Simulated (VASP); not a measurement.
# Be3Ru in VASP: a series of runs

Be3Ru is run at these levels: LDA; tasks: single point.

Program: VASP 6.6.1. These are calculated values, not measurements. Logs are shortened: lines on timing, memory, paths and dates and some standing lists are left out, and cuts for length are marked.

## 1. The cell of the first run

It takes space group I4/mmm (No. 139, tetragonal). The conventional cell has a = 3.165 Å, b = 3.165 Å, c = 7.497 Å, α = 90.00°, β = 90.00°, γ = 90.00°. Be (site symmetry -4m2) has 8 Be at 2.24 to 2.45 Å and 4 Ru at 2.45 Å within 3.0 Å. Within 3.0 Å of Be (site symmetry 4/mmm) lie 4 Ru at 2.24 Å and 8 Be at 2.45 Å. Ru (site symmetry 4/mmm) has 12 Be at 2.24 to 2.45 Å within 3.0 Å.

## 2. Single point, LDA

File INCAR:

```
PREC = Accurate ; ENCUT = 520
EDIFF = 1E-6 ; ISMEAR = -1
SIGMA = 0.05 ; LREAL = F
LASPH = T ; NELM = 100
ALGO = Normal ; ISIF = 2
LWAVE = F ; LCHARG = T
GGA = CA ; LELF = T
LVHAR = T ; NBANDS = 18
```

File KPOINTS:

```
regular mesh
0
Gamma
  11 11 11
```

File POSCAR:

```
Be3Ru
1.0
   -1.5825543000      1.5825543000      3.7486461000
    1.5825543000     -1.5825543000      3.7486461000
    1.5825543000      1.5825543000     -3.7486461000
Be Ru
3 1
Direct
    0.7500000000      0.2500000000      0.5000000000
    0.2500000000      0.7500000000      0.5000000000
    0.5000000000      0.5000000000      0.0000000000
    0.0000000000      0.0000000000      0.0000000000
```

Potentials or basis: VASP PAW LDA potentials, release 64 (Be, Ru_pv).

Command:

```console
$ cat potpaw_LDA.64/Be/POTCAR potpaw_LDA.64/Ru_pv/POTCAR > POTCAR
$ mpirun -np 1 vasp_std > vasp.out
```

OUTCAR:

```text
PREC = Accurate
   ENCUT = 520
   EDIFF = 1E-6
   ISMEAR = -1
   LREAL = F
   LASPH = T
   NELM = 100
   ISIF = 2
   GGA = CA

 ion  position               nearest neighbor table
   1  0.750  0.250  0.500-   2 2.24   2 2.24   2 2.24   2 2.24   4 2.45   4 2.45   4 2.45   4 2.45

   2  0.250  0.750  0.500-   1 2.24   1 2.24   1 2.24   1 2.24   4 2.45   4 2.45   4 2.45   4 2.45

   3  0.500  0.500  0.000-   4 2.24   4 2.24   4 2.24   4 2.24
   4  0.000  0.000  0.000-   3 2.24   3 2.24   3 2.24   3 2.24   2 2.45   1 2.45   2 2.45   2 2.45
                             1 2.45   1 2.45   2 2.45   1 2.45

  LATTYP: Found a body centered tetragonal cell.
 ALAT       =     3.1651086000
 C/A-ratio  =     2.3687314236

  Lattice vectors:

 A1 = (  -1.5825543000,   1.5825543000,   3.7486461000)
 A2 = (   1.5825543000,  -1.5825543000,   3.7486461000)
 A3 = (   1.5825543000,   1.5825543000,  -3.7486461000)

Analysis of symmetry for initial positions (statically):
=====================================================================
 Subroutine PRICEL returns:
 Original cell was already a primitive cell.

 Routine SETGRP: Setting up the symmetry group for a
 body centered tetragonal supercell.

 Subroutine GETGRP returns: Found 16 space group operations
 (whereof 16 operations were pure point group operations)
 out of a pool of 16 trial point group operations.

The static configuration has the point symmetry D_4h.

Analysis of symmetry for dynamics (positions and initial velocities):
=====================================================================
 Subroutine PRICEL returns:
 Original cell was already a primitive cell.

 Routine SETGRP: Setting up the symmetry group for a
 body centered tetragonal supercell.

 Subroutine GETGRP returns: Found 16 space group operations
 (whereof 16 operations were pure point group operations)
 out of a pool of 16 trial point group operations.

The dynamic configuration has the point symmetry D_4h.

 Subroutine INISYM returns: Found 16 space group operations
 (whereof 16 operations are pure point group operations),
 and found     1 'primitive' translations

----------------------------------------------------------------------------------------

                                     Primitive cell

  volume of cell :      37.5536

[... 90 lines left out ...]
   ENCUT  =  520.0 eV  38.22 Ry    6.18 a.u.   8.12  8.12  8.12*2*pi/ulx,y,z
   NELM   =    100;   NELMIN=  2; NELMDL= -5     # of ELM steps
   EDIFF  = 0.1E-05   stopping-criterion for ELM
   LREAL  =      F    real-space projection
   EDIFFG = 0.1E-04   stopping-criterion for IOM
   NSW    =      0    number of steps for IOM
   IBRION =     -1    ionic relax: 0-MD 1-quasi-New 2-CG
   NFREE  =      0    steps in history (QN), initial steepest desc. (CG)
   ISIF   =      2    stress and relaxation
   ISYM   =      2    0-nonsym 1-usesym 2-fastsym
   POTIM  = 0.5000    time-step for ionic-motion
   TEBEG  =    0.0;   TEEND  =   0.0 temperature during run
   PSTRESS=    0.0 pullay stress
   NELECT =      20.0000    total number of electrons
   NUPDOWN=      -1.0000    fix difference up-down
   EMIN   =  10.00;   EMAX   =-10.00  energy-range for DOS
   EFERMI =   0.00;   METHOD = LEGACY
   ISMEAR =    -1;   SIGMA  =   0.05  broadening in eV -4-tet -1-fermi 0-gaus
   EFERMI_NEDOS =   21; number of points for ismear=-14 and -15
   IALGO  =     38    algorithm
   IMIX   =      4    mixing-type and parameters
     AMIX     =   0.40;   BMIX     =  1.00
     AMIX_MAG =   1.60;   BMIX_MAG =  1.00
  volume/ion in A,a.u.               =       9.39        63.36
  Fermi-wavevector in a.u.,A,eV,Ry     =   1.326990  2.507647 23.958527  1.760902
  Thomas-Fermi vector in A             =   2.456336
   LORBIT       =      0    0 simple, 1 ext, 2 COOP (PROOUT), +10 PAW based schemes
   GGA     = CA    functional components
   LHFCALC =     F    Hartree Fock is set to
   AEXX    =    0.0000 exact exchange contribution
   IVDW    =     0    specifies the selected vdW correction
   LEPSILON=     F    determine dielectric tensor
   LRPA    =     F    only Hartree local field effects (RPA)
 non-spin polarized calculation
  energy-cutoff  :      520.00
  volume of cell :       37.55
 maximum number of plane-waves:      1028
   NGX = 17   NGY = 17   NGZ = 17

 number of electron      20.0000000 magnetization

 Free energy of the ion-electron system (eV)
  ---------------------------------------------------
  ext. energy  EPLUGINS =         0.00000000
  ---------------------------------------------------
  free energy    TOTEN  =       -24.52313784 eV

  energy without entropy =      -24.51880463  energy(sigma->0) =      -24.52097123

 E-fermi :   8.2741     XC(G=0): -11.9242

 val. band max:        8.2653137237   @ k =  -0.2727   0.3636   0.2727
 cond. band min:       8.3085667192   @ k =  -0.3636   0.3636   0.2727
 fundamental gap:      0.0432529955
 Fermi energy:         8.2740752342

 k-point     1 :       0.0000    0.0000    0.0000
  band No.  band energies     occupation
      1     -34.2149      2.00000
      2     -34.2149      2.00000
      3     -33.9307      2.00000
      4      -1.2404      2.00000
      5       4.0733      2.00000
      6       4.4248      2.00000
[... 481 lines left out ...]
      5       4.2869      2.00000
      6       4.4016      2.00000
[... 10 lines left out ...]
     17      18.7692      0.00000
     18      18.9474      0.00000

 [... further k-points ...]

------------------------ aborting loop because EDIFF is reached ----------------------------------------

  FORCE on cell =-STRESS in cart. coord.  units (eV):
  Direction    XX          YY          ZZ          XY          YZ          ZX
  --------------------------------------------------------------------------------------
  -------------------------------------------------------------------------------------
  Total       -1.5901928     -1.5901928     -1.6397601      0.0000000      0.0000000      0.0000000
  in kB      -67.8435688    -67.8435688    -69.9582949      0.0000000      0.0000000      0.0000000
  external PRESSURE =     -68.5484775 kB  Pullay stress =       0.0000000 kB

 VOLUME and BASIS-vectors are now :
 -----------------------------------------------------------------------------
  energy-cutoff  :      520.00
  volume of cell :       37.55
      direct lattice vectors                 reciprocal lattice vectors
    -1.582554300  1.582554300  3.748646100     0.000000000  0.315944925  0.133381489
     1.582554300 -1.582554300  3.748646100     0.315944925  0.000000000  0.133381489
     1.582554300  1.582554300 -3.748646100     0.315944925  0.315944925  0.000000000

 POSITION                                       TOTAL-FORCE (eV/Angst)
 -----------------------------------------------------------------------------------
      0.00000      1.58255      1.87432        -0.000000      0.000000     -0.000000
      1.58255      0.00000      1.87432         0.000000      0.000000     -0.000000
      0.00000      0.00000      3.74865         0.000000     -0.000000      0.000000
      0.00000      0.00000      0.00000         0.000000     -0.000000      0.000000
 -----------------------------------------------------------------------------------
    total drift:                                0.000000     -0.000000     -0.000000

  FREE ENERGIE OF THE ION-ELECTRON SYSTEM (eV)
  ---------------------------------------------------
  free  energy   TOTEN  =       -24.5231378377 eV

  energy  without entropy=      -24.5188046250  energy(sigma->0) =      -24.52097123
```

Run time: 2.9 min. Hardware: 1 thread of Oxide Virtual Turin-like, shared host; peak memory 0.17 GiB.

What came out:

```yaml
Free_energy: -24.5231 eV
Pressure: -6.9 GPa
Band_gap_on_the_k_mesh: zero (bands 10 and 11 overlap by 0.23 eV)
```

Caveat: the cell stands under tension.

## 3. Single point, LDA

File INCAR:

```
PREC = Accurate
ENCUT = 520
EDIFF = 1E-7
ISMEAR = -1
SIGMA = 0.05
LREAL = F
LASPH = T
NELM = 60
ALGO = Normal
ISIF = 2
LWAVE = F
LCHARG = F
NBANDS = 18
```

File KPOINTS:

```
Automatic mesh
0
Gamma
  11 11 11
```

Changes to POSCAR since step 2:

```diff
@@ -8,3 +8,3 @@
 Direct
-    0.7500000000      0.2500000000      0.5000000000
+    0.7500000000      0.2184055075      0.4684055075
     0.2500000000      0.7500000000      0.5000000000
```

Potentials or basis: VASP PAW LDA potentials, release 64 (Be, Ru_pv).

Command:

```console
$ cat potpaw_LDA.64/Be/POTCAR potpaw_LDA.64/Ru_pv/POTCAR > POTCAR
$ mpirun -np 1 vasp_std > vasp.out
```

Run time: 7.3 min. Hardware: 1 thread of Oxide Virtual Turin-like, shared host; peak memory 0.31 GiB.

The run converged. Its results:

| Property | Result |
| --- | --- |
| Free energy | -24.4867 eV |
| Pressure | -6.5 GPa |
| Largest force | 0.730 eV/Å |
| Band gap on the k mesh | zero (bands 10 and 11 overlap by 0.23 eV) |

Forces on the atoms (eV/Å):
```
Be   0.730  0.000 -0.026
Be  -0.389  0.000  0.007
Be  -0.033  0.000 -0.018
Ru  -0.308  0.000  0.037
```

Stress tensor (GPa, compression positive):
```
-6.44  0.00 -0.16
 0.00 -6.33  0.00
-0.16  0.00 -6.79
```

Levels at points of the mesh, in eV from the Fermi level:
```
           k point  band 6  band 7  band 8  band 9  band 10  band 11  band 12  band 13  band 14  band 15
(0.00, 0.00, 0.00)   -3.85   -2.53   -2.51   -2.16    -1.18     4.31     4.32     5.37     5.38     6.99
```

Caveat: the cell stands under tension.

## 4. Single point, LDA

File INCAR:

```
SYSTEM = Be3Ru
ALGO = Normal ; EDIFF = 1E-7
ENCUT = 520 ; GGA = CA
ISIF = 2 ; ISMEAR = -1
LASPH = .True. ; LCHARG = .True.
LELF = .True. ; LREAL = .False.
LVHAR = .True. ; LWAVE = .False.
NBANDS = 18 ; NELM = 60
PREC = Accurate ; SIGMA = 0.05
```

File KPOINTS:

```
k-points
0
Gamma
  11 11 11
  0 0 0
```

Changes to POSCAR since step 3:

```diff
@@ -8,3 +8,3 @@
 Direct
-    0.7500000000      0.2184055075      0.4684055075
+    0.7500000000      0.2815944925      0.5315944925
     0.2500000000      0.7500000000      0.5000000000
```

Command:

```console
$ cat potpaw_LDA.64/Be/POTCAR potpaw_LDA.64/Ru_pv/POTCAR > POTCAR
$ mpirun -np 1 vasp_std > vasp.out
```

Wall time 7.3 min (1 thread of Oxide Virtual Turin-like, shared host); peak memory 0.31 GiB.

It converged, with:

```
Free energy            : -24.4867 eV
Pressure               : -6.5 GPa
Largest force          : 0.730 eV/Å
Band gap on the k mesh : zero (bands 10 and 11 overlap by 0.23 eV)
```

Forces in eV/Å, atoms in the order of the input:
```
Be  -0.730  0.000 -0.026
Be   0.389  0.000  0.007
Be   0.033  0.000 -0.018
Ru   0.308  0.000  0.037
```

Stress tensor (GPa, compression positive):
```
-6.44  0.00  0.16
 0.00 -6.33  0.00
 0.16  0.00 -6.79
```

Levels at points of the mesh, in eV from the Fermi level:
```
           k point  band 7  band 8  band 9  band 10  band 11  band 12  band 13  band 14
(0.00, 0.00, 0.00)   -2.53   -2.51   -2.16    -1.18     4.31     4.32     5.37     5.38
```

Caveat: the cell stands under tension.

## 5. Summary

```csv
cell,gap on the mesh (eV),pressure (GPa),largest force (eV/Å)
"as given, atomic positions A",none,-6.9,-
"as given, atomic positions B",none,-6.5,0.73
"as given, atomic positions C",none,-6.5,0.73
```

Alike in all rows: task single point; level LDA; potentials or basis VASP PAW LDA potentials, release 64 (Be, Ru_pv); no spin polarisation; k mesh 11 × 11 × 11; cutoff (eV) 520; smearing fermi-dirac 0.05 eV.

Caveats: the cell stands under tension.

Total energies depend on the potentials used, so only differences within one code and one set of settings carry meaning.

The gap in the log of VASP goes by the Fermi energy; the results here count the filled bands.